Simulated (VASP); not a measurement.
# PbCF2 in VASP: relaxation of the atoms with PBE+D3(BJ)

Aim: the relaxation of the atoms of PbCF2 with PBE+D3(BJ).

Program: VASP 6.6.1. These are calculated values, not measurements. Logs are shortened: lines on timing, memory, paths and dates and some standing lists are left out, and cuts for length are marked.

## (1) The cell of the first run

The cell holds a slab with vacuum, 4 atoms: a = 3.893 Å, b = 3.953 Å, c = 32.000 Å, α = 90.00°, β = 90.00°, γ = 119.50°.

## (2) Relaxation of the atoms, PBE+D3(BJ) (strain along x -0.020)

Contents of INCAR:

```
PREC     = Accurate       # precision mode
ENCUT    = 520            # plane-wave cutoff, eV
EDIFF    = 1E-7           # SCF threshold, eV
ISMEAR   = 0              # smearing method
SIGMA    = 0.1            # smearing width, eV
LREAL    = F              # projectors in reciprocal space
LASPH    = T              # aspherical terms in the spheres
NELM     = 100            # most SCF steps
ALGO     = Normal         # electronic algorithm
ISIF     = 2              # what is computed and relaxed
LWAVE    = F              # write WAVECAR
LCHARG   = F              # write CHGCAR
LDIPOL   = T            
IDIPOL   = 3            
DIPOL    = 0.5 0.5 0.495
GGA      = PE             # functional
IVDW     = 12             # dispersion correction
IBRION   = 2              # ionic algorithm
NSW      = 60             # ionic steps
EDIFFG   = -0.01          # ionic threshold
LUSENCCL = F
```

Contents of KPOINTS:

```
regular mesh
0
Gamma
  12 12 1
```

Contents of POSCAR:

```
PbCF2
1.0
    3.8932549633      0.0000000000      0.0000000000
   -1.9466274817      3.4404670424      0.0000000000
    0.0000000000      0.0000000000     32.0000000000
C Pb F
1 1 2
Direct
    0.3333333333      0.6666666667      0.5099587036
    0.6666666667      0.3333333333      0.4891264050
    0.3333333333      0.6666666667      0.5532597360
    0.6666666667      0.3333333333      0.4257801554
```

Potentials or basis: VASP PAW PBE potentials, release 64 (C, Pb_d, F).

On the command line:

```console
cat potpaw_PBE.64/C/POTCAR potpaw_PBE.64/Pb_d/POTCAR potpaw_PBE.64/F/POTCAR > POTCAR
mpirun -np 1 vasp_std > vasp.out
```

OUTCAR:

```text
PREC = Accurate
   ENCUT = 520
   EDIFF = 1E-7
   ISMEAR = 0
   LREAL = F
   LASPH = T
   NELM = 100
   ISIF = 2
   GGA = PE
   IVDW = 12
   IBRION = 2
   NSW = 60
   EDIFFG = -0.01
 IVDW          = 12

 ion  position               nearest neighbor table
   1  0.333  0.667  0.510-   3 1.39   2 2.36   2 2.36   2 2.39
   2  0.667  0.333  0.489-   4 2.03   1 2.36   1 2.36   1 2.39
   3  0.333  0.667  0.553-   1 1.39
   4  0.667  0.333  0.426-   2 2.03

  LATTYP: Found a base centered orthorhombic cell.
 ALAT       =     3.8932549633
 B/A-ratio  =     1.7673987832
 C/A-ratio  =     8.2193435317

  Lattice vectors:

 A1 = (   1.9466274817,  -3.4404670424,   0.0000000000)
 A2 = (   1.9466274816,   3.4404670424,   0.0000000000)
 A3 = (   0.0000000000,   0.0000000000,  32.0000000000)

Analysis of symmetry for initial positions (statically):
=====================================================================
 Subroutine PRICEL returns:
 Original cell was already a primitive cell.

 Routine SETGRP: Setting up the symmetry group for a
 base centered orthorhombic supercell.

 Subroutine GETGRP returns: Found  2 space group operations
 (whereof  2 operations were pure point group operations)
 out of a pool of  8 trial point group operations.

The static configuration has the point symmetry C_1h.

Analysis of symmetry for dynamics (positions and initial velocities):
=====================================================================
 Subroutine PRICEL returns:
 Original cell was already a primitive cell.

 Routine SETGRP: Setting up the symmetry group for a
 base centered orthorhombic supercell.

 Subroutine GETGRP returns: Found  2 space group operations
 (whereof  2 operations were pure point group operations)
 out of a pool of  8 trial point group operations.

The dynamic configuration has the point symmetry C_1h.

 Subroutine INISYM returns: Found  2 space group operations
 (whereof  2 operations are pure point group operations),
 and found     1 'primitive' translations

----------------------------------------------------------------------------------------

                                     Primitive cell

  volume of cell :     428.6277

  direct lattice vectors                    reciprocal lattice vectors
     3.893254963  0.000000000  0.000000000     0.256854485  0.145329106 -0.000000000
[... 104 lines left out ...]
   EFERMI =   0.00;   METHOD = LEGACY
   ISMEAR =     0;   SIGMA  =   0.10  broadening in eV -4-tet -1-fermi 0-gaus
   EFERMI_NEDOS =   21; number of points for ismear=-14 and -15
   IALGO  =     38    algorithm
   IMIX   =      4    mixing-type and parameters
     AMIX     =   0.40;   BMIX     =  1.00
     AMIX_MAG =   1.60;   BMIX_MAG =  1.00
  volume/ion in A,a.u.               =     107.16       723.13
  Fermi-wavevector in a.u.,A,eV,Ry     =   0.689337  1.302658  6.465286  0.475185
  Thomas-Fermi vector in A             =   1.770393
   LORBIT       =      0    0 simple, 1 ext, 2 COOP (PROOUT), +10 PAW based schemes
   GGA     = PE    functional components
   LHFCALC =     F    Hartree Fock is set to
   AEXX    =    0.0000 exact exchange contribution
   IVDW    =    12    specifies the selected vdW correction
   LEPSILON=     F    determine dielectric tensor
   LRPA    =     F    only Hartree local field effects (RPA)
 conjugate gradient relaxation of ions
 non-spin polarized calculation
 Gauss-broadening in eV      SIGMA  =   0.10
  energy-cutoff  :      520.00
  volume of cell :      428.63
 maximum number of plane-waves:     11613
 NGX is ok and might be reduce to    30
   NGX = 15   NGY = 15   NGZ =119

--------------------------------------- Ionic step        1  -------------------------------------------

 number of electron      32.0000002 magnetization

 Free energy of the ion-electron system (eV)
  ---------------------------------------------------
  ext. energy  EPLUGINS =         0.00000000
  ---------------------------------------------------
  free energy    TOTEN  =       -18.00728975 eV

  energy without entropy =      -18.00597921  energy(sigma->0) =      -18.00663448

------------------------ aborting loop because EDIFF is reached ----------------------------------------

 Edisp (eV)   -0.31258

 E8    (eV) :    -0.1348
[... 111 lines left out ...]
  FREE ENERGIE OF THE ION-ELECTRON SYSTEM (eV)
  ---------------------------------------------------
  free  energy   TOTEN  =       -18.3233596961 eV

  energy  without entropy=      -18.3220844591  energy(sigma->0) =      -18.32272208

[... ionic steps 4 to 10 ...]

--------------------------------------- Ionic step       11  -------------------------------------------

 number of electron      31.9999991 magnetization

------------------------ aborting loop because EDIFF is reached ----------------------------------------
[... 79 lines left out ...]
--------------------------------------- Ionic step       13  -------------------------------------------

 number of electron      31.9999992 magnetization

 dipolmoment           0.000000      0.000000     -0.244382 electrons x Angstroem

 Free energy of the ion-electron system (eV)
  ---------------------------------------------------
  ext. energy  EPLUGINS =         0.00000000
  ---------------------------------------------------
  free energy    TOTEN  =       -18.01195642 eV

  energy without entropy =      -18.01082629  energy(sigma->0) =      -18.01139136

 E-fermi :  -5.4173     XC(G=0):  -1.7720

 val. band max:       -5.4922540442   @ k =   0.0000   0.0833   0.0000
 cond. band min:      -5.4056296931   @ k =   0.0000   0.0000   0.0000
 fundamental gap:      0.0866243511
 Fermi energy:        -5.4172740886

 k-point     1 :       0.0000    0.0000    0.0000
  band No.  band energies     occupation
      1     -31.4147      2.00000
      2     -27.0458      2.00000
      3     -21.9162      2.00000
      4     -21.9083      2.00000
      5     -21.7421      2.00000
      6     -21.7396      2.00000
[... 541 lines left out ...]
     19      -0.1450      0.00000
     20       1.0440      0.00000

 [... further k-points ...]

------------------------ aborting loop because EDIFF is reached ----------------------------------------

 vacuum level on the upper side and lower side of the slab       (xc-potential included)        -1.663         1.585

 Edisp (eV)   -0.31228

 E8    (eV) :    -0.1346

  FORCE on cell =-STRESS in cart. coord.  units (eV):
  Direction    XX          YY          ZZ          XY          YZ          ZX
  --------------------------------------------------------------------------------------
  -------------------------------------------------------------------------------------
  Total       0.44553     0.03032    -0.09764    -0.00000     0.00551    -0.00000
  in kB       1.66535     0.11334    -0.36497    -0.00000     0.02061    -0.00000
  external pressure =        0.47 kB  Pullay stress =        0.00 kB
[... 19 lines left out ...]
  FREE ENERGIE OF THE ION-ELECTRON SYSTEM (eV)
  ---------------------------------------------------
  free  energy   TOTEN  =       -18.3242364940 eV

  energy  without entropy=      -18.3231063593  energy(sigma->0) =      -18.32367143

 reached required accuracy - stopping structural energy minimisation

 vacuum level on the upper side and lower side of the slab        -0.136         3.167
```

CONTCAR:

```text
PbCF2
    1.000000000000000
     3.8932549633000000    0.0000000000000000    0.0000000000000000
    -1.9466274817000000    3.4404670423999999    0.0000000000000000
     0.0000000000000000    0.0000000000000000   32.0000000000000000
  C               Pb              F
     1     1     2
Direct
     0.3340067216529082    0.6680134434058252    0.5098743678727731
     0.6647056747377464    0.3294113493754836    0.4890619585850051
     0.3349516748548572    0.6699033498097233    0.5536181891925047
     0.6663359287544883    0.3326718574089677    0.4255704843497153

  0.00000000E+00  0.00000000E+00  0.00000000E+00
  0.00000000E+00  0.00000000E+00  0.00000000E+00
  0.00000000E+00  0.00000000E+00  0.00000000E+00
  0.00000000E+00  0.00000000E+00  0.00000000E+00
```

Wall time 6.5 min (1 × NVIDIA H100 80GB with 1 thread of AMD EPYC 7R13 (Zen 3), shared host); peak memory 1.7 GiB.

Results:

| Property | Result |
| --- | --- |
| Free energy | -18.3242 eV |
| Energy gained by relaxing | 1.1 meV/atom |
| Ionic steps | 13 |
| Largest force after relaxing | 0.004 eV/Å |
| Band gap on the k mesh | 0.09 eV (least direct gap 0.11 eV) |
| Dispersion energy per atom | -0.078 eV |

Forces in eV/Å, atoms in the order of the input:
```
C    0.000 -0.004 -0.002
Pb   0.000  0.003 -0.001
F    0.000  0.002  0.001
F    0.000 -0.002  0.002
```

Step by step:
| step | energy change (eV) | largest force (eV/Å) | pressure (GPa) |
| --- | --- | --- | --- |
| 1 | 0.0000 | 0.4323 | 0.16 |
| 2 | 0.0031 | 0.5819 | -0.07 |
| 3 | -0.0035 | 0.0931 | 0.06 |
| 4 | -0.0040 | 0.0561 | 0.05 |
| 5 | -0.0040 | 0.0642 | 0.05 |
| 6 | -0.0042 | 0.0380 | 0.06 |
| 7 | -0.0042 | 0.0288 | 0.06 |
| 8 | -0.0042 | 0.0221 | 0.05 |
| 9 | -0.0043 | 0.0155 | 0.04 |
| 10 | -0.0043 | 0.0214 | 0.05 |
| 11 | -0.0043 | 0.0159 | 0.05 |
| 12 | -0.0043 | 0.0117 | 0.05 |
| 13 | -0.0044 | 0.0041 | 0.05 |

Final structure:
```xyz
4
Lattice="3.8933 0.0000 0.0000 -1.9466 3.4405 0.0000 0.0000 0.0000 32.0000" Properties=species:S:1:pos:R:3 pbc="T T T"
C     0.0000    2.2983   16.3160
Pb    1.9466    1.1333   15.6500
F     0.0000    2.3048   17.7158
F     1.9466    1.1445   13.6183
```

Caveat: the cell differs from its parent crystal (strain along x -0.020); spin-orbit coupling is left out, which moves the levels of the heavy elements.
